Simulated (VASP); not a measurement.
# WS2 (R3m) in VASP: notebook, part 2 of 3

VASP 6.6.1.

**4. Single point, PBE+D3(BJ)**

This run uses another cell than the first one, of 17.49 Å³/atom.

Input file INCAR:

```
PREC = Accurate
ENCUT = 520
EDIFF = 1E-7
ISMEAR = 0
SIGMA = 0.05
LREAL = F
LASPH = T
NELM = 60
ALGO = Normal
ISIF = 2
LWAVE = F
LCHARG = F
GGA = PE
IVDW = 12
NBANDS = 20
```

Input file KPOINTS:

```
Automatic mesh
0
Gamma
  12 12 12
```

Input file POSCAR:

```
WS2
1.0
    1.5470500000      0.8931897339      6.3294666667
   -1.5470500000      0.8931897339      6.3294666667
    0.0000000000     -1.7863794679      6.3294666667
W S
1 2
Direct
    0.9993440419      0.9993440419      0.9993440419
    0.7527816504      0.7527816504      0.7527816504
    0.5791743077      0.5791743077      0.5791743077
```

Potentials or basis: VASP PAW PBE potentials, release 64 (W_sv, S).

Run with:

```bash
> cat potpaw_PBE.64/W_sv/POTCAR potpaw_PBE.64/S/POTCAR > POTCAR
> mpirun -np 1 vasp_std > vasp.out
```

OUTCAR:

```text
PREC = Accurate
   ENCUT = 520
   EDIFF = 1E-7
   ISMEAR = 0
   LREAL = F
   LASPH = T
   NELM = 60
   ISIF = 2
   GGA = PE
   IVDW = 12
 IVDW          = 12

 ion  position               nearest neighbor table
   1  0.999  0.999  0.999-   2 2.43   2 2.43   2 2.43   3 2.43   3 2.43   3 2.43
   2  0.753  0.753  0.753-   1 2.43   1 2.43   1 2.43
   3  0.579  0.579  0.579-   1 2.43   1 2.43   1 2.43

  LATTYP: Found a trigonal (rhomboedric) cell.
 ALAT       =     6.5767241000
 COS(alpha) =     0.8893326655

  Lattice vectors:

 A1 = (   1.5470500000,   0.8931897339,   6.3294666667)
 A2 = (  -1.5470500000,   0.8931897339,   6.3294666667)
 A3 = (   0.0000000000,  -1.7863794679,   6.3294666667)

Analysis of symmetry for initial positions (statically):
=====================================================================
 Subroutine PRICEL returns:
 Original cell was already a primitive cell.

 Routine SETGRP: Setting up the symmetry group for a
 trigonal (rhombohedral) supercell.

 Subroutine GETGRP returns: Found  6 space group operations
 (whereof  6 operations were pure point group operations)
 out of a pool of 12 trial point group operations.

The static configuration has the point symmetry C_3v.

Analysis of symmetry for dynamics (positions and initial velocities):
=====================================================================
 Subroutine PRICEL returns:
 Original cell was already a primitive cell.

 Routine SETGRP: Setting up the symmetry group for a
 trigonal (rhombohedral) supercell.

 Subroutine GETGRP returns: Found  6 space group operations
 (whereof  6 operations were pure point group operations)
 out of a pool of 12 trial point group operations.

The dynamic configuration has the point symmetry C_3v.

 Subroutine INISYM returns: Found  6 space group operations
 (whereof  6 operations are pure point group operations),
 and found     1 'primitive' translations

----------------------------------------------------------------------------------------

                                     Primitive cell

  volume of cell :      52.4767

  direct lattice vectors                    reciprocal lattice vectors
     1.547050000  0.893189734  6.329466667     0.323195760  0.186597159  0.052663732
    -1.547050000  0.893189734  6.329466667    -0.323195760  0.186597159  0.052663732
     0.000000000 -1.786379468  6.329466667     0.000000000 -0.373194318  0.052663732

  length of vectors
     6.576724100  6.576724100  6.576724100     0.376891851  0.376891851  0.376891851

  position of ions in fractional coordinates (direct lattice)
     0.999344042  0.999344042  0.999344042
     0.752781650  0.752781650  0.752781650
     0.579174308  0.579174308  0.579174308

  ion indices of the primitive-cell ions
   primitive index   ion index
                 1           1
                 2           2
                 3           3

----------------------------------------------------------------------------------------

 KPOINTS: Automatic mesh

Automatic generation of k-mesh.
 Grid dimensions read from file:
 generate k-points for:   12   12   12

 Generating k-lattice:

  Cartesian coordinates                     Fractional coordinates (reciprocal lattice)
     0.026932980  0.015549763  0.004388644     0.083333333 -0.000000000  0.000000000
    -0.026932980  0.015549763  0.004388644    -0.000000000  0.083333333  0.000000000
     0.000000000 -0.031099526  0.004388644     0.000000000  0.000000000  0.083333333

  Length of vectors
     0.031407654  0.031407654  0.031407654

  Shift w.r.t. Gamma in fractional coordinates (k-lattice)
     0.000000000  0.000000000  0.000000000

 Subroutine IBZKPT returns following result:
 ===========================================

 Found    189 irreducible k-points:

 Following reciprocal coordinates:
            Coordinates               Weight
  0.000000  0.000000  0.000000      1.000000
  0.083333 -0.000000  0.000000      6.000000
  0.166667 -0.000000 -0.000000      6.000000
  0.250000 -0.000000 -0.000000      6.000000
  0.333333 -0.000000 -0.000000      6.000000
  0.416667 -0.000000 -0.000000      6.000000
[... 16 lines left out ...]
  0.500000  0.166667 -0.000000     12.000000
 -0.416667  0.166667  0.000000     12.000000
 [... further k-points ...]
   k-points           NKPTS =    189   k-points in BZ     NKDIM =    189   number of bands    NBANDS=     20
   number of dos      NEDOS =    301   number of ions     NIONS =      3
   total plane-waves  NPLWV = 125000
   dimension x,y,z NGX =    50 NGY =   50 NGZ =   50
   dimension x,y,z NGXF=   100 NGYF=  100 NGZF=  100
   ions per type =               1   2
   NGX,Y,Z   is equivalent  to a cutoff of  12.64, 12.64, 12.64 a.u.
   NGXF,Y,Z  is equivalent  to a cutoff of  25.28, 25.28, 25.28 a.u.
 SYSTEM =  unknown system
   PREC   = accura    normal or accurate (medium, high low for compatibility)
   ISTART =      0    job   : 0-new  1-cont  2-samecut
   ICHARG =      2    charge: 1-file 2-atom 10-const
   ISPIN  =      1    spin polarized calculation?
   LNONCOLLINEAR =      F non collinear calculations
   LSORBIT =      F    spin-orbit coupling
   LASPH  =      T    aspherical Exc in radial PAW
   ENCUT  =  520.0 eV  38.22 Ry    6.18 a.u.  12.23 12.23 12.23*2*pi/ulx,y,z
   NELM   =     60;   NELMIN=  2; NELMDL= -5     # of ELM steps
   EDIFF  = 0.1E-06   stopping-criterion for ELM
   LREAL  =      F    real-space projection
   EDIFFG = 0.1E-05   stopping-criterion for IOM
   NSW    =      0    number of steps for IOM
   IBRION =     -1    ionic relax: 0-MD 1-quasi-New 2-CG
   NFREE  =      0    steps in history (QN), initial steepest desc. (CG)
   ISIF   =      2    stress and relaxation
   ISYM   =      2    0-nonsym 1-usesym 2-fastsym
   POTIM  = 0.5000    time-step for ionic-motion
   TEBEG  =    0.0;   TEEND  =   0.0 temperature during run
   PSTRESS=    0.0 pullay stress
   NELECT =      26.0000    total number of electrons
   NUPDOWN=      -1.0000    fix difference up-down
   EMIN   =  10.00;   EMAX   =-10.00  energy-range for DOS
   EFERMI =   0.00;   METHOD = LEGACY
   ISMEAR =     0;   SIGMA  =   0.05  broadening in eV -4-tet -1-fermi 0-gaus
   EFERMI_NEDOS =   21; number of points for ismear=-14 and -15
   IALGO  =     38    algorithm
   IMIX   =      4    mixing-type and parameters
     AMIX     =   0.40;   BMIX     =  1.00
     AMIX_MAG =   1.60;   BMIX_MAG =  1.00
  volume/ion in A,a.u.               =      17.49       118.04
  Fermi-wavevector in a.u.,A,eV,Ry     =   1.295420  2.447988 22.832099  1.678112
  Thomas-Fermi vector in A             =   2.426940
   LORBIT       =      0    0 simple, 1 ext, 2 COOP (PROOUT), +10 PAW based schemes
   GGA     = PE    functional components
   LHFCALC =     F    Hartree Fock is set to
   AEXX    =    0.0000 exact exchange contribution
   IVDW    =    12    specifies the selected vdW correction
   LEPSILON=     F    determine dielectric tensor
   LRPA    =     F    only Hartree local field effects (RPA)
 non-spin polarized calculation
 Gauss-broadening in eV      SIGMA  =   0.05
  energy-cutoff  :      520.00
  volume of cell :       52.48
 maximum number of plane-waves:      1428
 NGX is ok and might be reduce to    50

 number of electron      25.9999999 magnetization

 Free energy of the ion-electron system (eV)
  ---------------------------------------------------
  ext. energy  EPLUGINS =         0.00000000
  ---------------------------------------------------
  free energy    TOTEN  =       -23.50159443 eV

  energy without entropy =      -23.50159443  energy(sigma->0) =      -23.50159443

 E-fermi :   7.5000     XC(G=0): -11.0586

 val. band max:        7.2178475238   @ k =   0.5000   0.5000   0.5000
 cond. band min:       8.3587948340   @ k =  -0.1667   0.1667   0.0000
 fundamental gap:      1.1409473102
 Fermi energy:         7.5000132968

 k-point     1 :       0.0000    0.0000    0.0000
  band No.  band energies     occupation
      1     -66.9506      2.00000
      2     -31.2314      2.00000
      3     -30.9671      2.00000
      4     -30.9671      2.00000
      5      -7.9656      2.00000
      6      -6.2095      2.00000
[... 12 lines left out ...]
     19      15.7899      0.00000
[... 513 lines left out ...]
      4     -31.1363      2.00000
      5      -5.3167      2.00000
      6      -5.2340      2.00000
[... 12 lines left out ...]
     19      15.7061      0.00000
     20      16.1155      0.00000

 [... further k-points ...]

------------------------ aborting loop because EDIFF is reached ----------------------------------------

 Edisp (eV)   -1.29928

 E8    (eV) :    -0.5459

  FORCE on cell =-STRESS in cart. coord.  units (eV):
  Direction    XX          YY          ZZ          XY          YZ          ZX
  --------------------------------------------------------------------------------------
  -------------------------------------------------------------------------------------
  Total       0.88922     0.88922    -3.44141     0.00000     0.00000    -0.00000
  in kB      27.14905    27.14905  -105.07034     0.00000     0.00000    -0.00000
  external pressure =      -16.92 kB  Pullay stress =        0.00 kB

 VOLUME and BASIS-vectors are now :
 -----------------------------------------------------------------------------
  energy-cutoff  :      520.00
  volume of cell :       52.48
      direct lattice vectors                 reciprocal lattice vectors
     1.547050000  0.893189734  6.329466667     0.323195760  0.186597159  0.052663732
    -1.547050000  0.893189734  6.329466667    -0.323195760  0.186597159  0.052663732
     0.000000000 -1.786379468  6.329466667     0.000000000 -0.373194318  0.052663732

 POSITION                                       TOTAL-FORCE (eV/Angst)
 -----------------------------------------------------------------------------------
      0.00000     -0.00000     18.97594         0.000000      0.000000     -0.001491
      0.00000     -0.00000     14.29412         0.000000      0.000000     -0.929535
      0.00000     -0.00000     10.99759         0.000000     -0.000000      0.931026
 -----------------------------------------------------------------------------------
    total drift:                               -0.000000      0.000000     -0.000273

  FREE ENERGIE OF THE ION-ELECTRON SYSTEM (eV)
  ---------------------------------------------------
  free  energy   TOTEN  =       -24.8008759043 eV

  energy  without entropy=      -24.8008759043  energy(sigma->0) =      -24.80087590
```

OSZICAR:

```text
N       E                     dE             d eps       ncg     rms          rms(c)
DAV:   1     0.198649829335E+03    0.19865E+03   -0.13028E+04  7560   0.130E+03
DAV:   2    -0.146078803404E+02   -0.21326E+03   -0.20617E+03  8992   0.344E+02
DAV:   3    -0.246722488967E+02   -0.10064E+02   -0.99574E+01  9432   0.700E+01
DAV:   4    -0.248159623917E+02   -0.14371E+00   -0.14362E+00  9264   0.904E+00
DAV:   5    -0.248183135890E+02   -0.23512E-02   -0.23511E-02  9356   0.121E+00    0.265E+01
DAV:   6    -0.237293553361E+02    0.10890E+01   -0.63595E+00  8400   0.168E+01    0.110E+01
DAV:   7    -0.235794876336E+02    0.14987E+00   -0.19782E+00  7980   0.760E+00    0.566E+00
DAV:   8    -0.235022388746E+02    0.77249E-01   -0.39293E-01  8668   0.412E+00    0.144E+00
DAV:   9    -0.235021348293E+02    0.10405E-03   -0.17584E-02  9180   0.875E-01    0.654E-01
DAV:  10    -0.235016526285E+02    0.48220E-03   -0.59949E-03  8536   0.553E-01    0.660E-02
DAV:  11    -0.235015805228E+02    0.72106E-04   -0.85545E-04  8512   0.199E-01    0.822E-02
DAV:  12    -0.235015833936E+02   -0.28708E-05   -0.53766E-05  8820   0.534E-02    0.361E-02
DAV:  13    -0.235015943806E+02   -0.10987E-04   -0.11724E-05  8440   0.242E-02    0.197E-02
DAV:  14    -0.235015944724E+02   -0.91842E-07   -0.35394E-06  9528   0.106E-02    0.946E-03
DAV:  15    -0.235015944333E+02    0.39101E-07   -0.49757E-07  8636   0.507E-03
   1 F= -.24800876E+02 E0= -.24800876E+02  d E =-.240975E-18
```

It took 6.6 min on 1 thread of AMD EPYC 9R45 (Zen 5), shared host; peak memory 0.43 GiB.

What came out:

* Free energy: -24.8009 eV
* Pressure: -1.7 GPa
* Largest force: 0.931 eV/Å
* Band gap on the k mesh: 1.14 eV (least direct gap 2.20 eV)
* Dispersion energy per atom: -0.433 eV

Forces in eV/Å, atoms in the order of the input:
```
W    0.000  0.000 -0.001
S    0.000  0.000 -0.930
S    0.000  0.000  0.931
```

Stress tensor (GPa, compression positive):
```
  2.71   0.00   0.00
  0.00   2.71   0.00
  0.00   0.00 -10.51
```

Caveat: the stress differs along the axes, from -11 to 3 GPa; spin-orbit coupling is left out, which moves the levels of the heavy elements. Expect the measured gap to be larger: semilocal functionals such as PBE lack the derivative discontinuity.

**5. Single point, PBE+D3(BJ)**

This run uses another cell than the first one, of 17.55 Å³/atom.

Input file INCAR:

```
PREC = Accurate
ENCUT = 520
EDIFF = 1E-7
ISMEAR = 0
SIGMA = 0.05
LREAL = False
LASPH = True
NELM = 80
ALGO = Normal
ISIF = 2
LWAVE = False
LCHARG = False
GGA = PE
IVDW = 12
NBANDS = 20
```

KPOINTS is that of step 4.

Input file POSCAR:

```
WS2
1.0
    1.6259500000      0.9387426702      5.7496666667
   -1.6259500000      0.9387426702      5.7496666667
    0.0000000000     -1.8774853404      5.7496666667
W S
1 2
Direct
    0.9993440419      0.9993440419      0.9993440419
    0.7527816504      0.7527816504      0.7527816504
    0.5791743077      0.5791743077      0.5791743077
```

Run with:

```bash
> cat potpaw_PBE.64/W_sv/POTCAR potpaw_PBE.64/S/POTCAR > POTCAR
> mpirun -np 1 vasp_std > vasp.out
```

Wall time 5.3 min (1 thread of AMD EPYC 9R45 (Zen 5), shared host); peak memory 0.41 GiB.

It converged, with:

| Property | Result |
| --- | --- |
| Free energy | -24.7745 eV |
| Pressure | -0.7 GPa |
| Largest force | 0.798 eV/Å |
| Band gap on the k mesh | 0.20 eV (least direct gap 1.44 eV) |
| Dispersion energy per atom | -0.433 eV |

Forces in eV/Å, atoms in the order of the input:
```
W    0.000  0.000  0.002
S    0.000  0.000  0.796
S    0.000  0.000 -0.798
```

Stress tensor (GPa, compression positive):
```
-5.44  0.00  0.00
 0.00 -5.44  0.00
 0.00  0.00  8.68
```

Levels at points of the mesh, in eV from the valence-band top:
| k point | band 11 | band 12 | band 13 | band 14 | band 15 | band 16 |
| --- | --- | --- | --- | --- | --- | --- |
| (0.00, 0.00, 0.00) | -3.19 | -1.20 | -1.12 | 1.47 | 1.47 | 2.07 |
| (0.50, 0.00, 0.00) | -2.64 | -2.63 | -2.07 | 1.41 | 1.80 | 3.03 |
| (0.50, 0.50, 0.00) | -3.39 | -2.98 | -1.99 | 1.31 | 1.85 | 2.66 |
| (0.50, 0.50, 0.50) | -3.11 | -3.11 | 0.00 | 1.63 | 1.63 | 1.81 |

Caveat: the stress differs along the axes, from -5 to 9 GPa; spin-orbit coupling is left out, which moves the levels of the heavy elements.

[end of part 2 of 3]
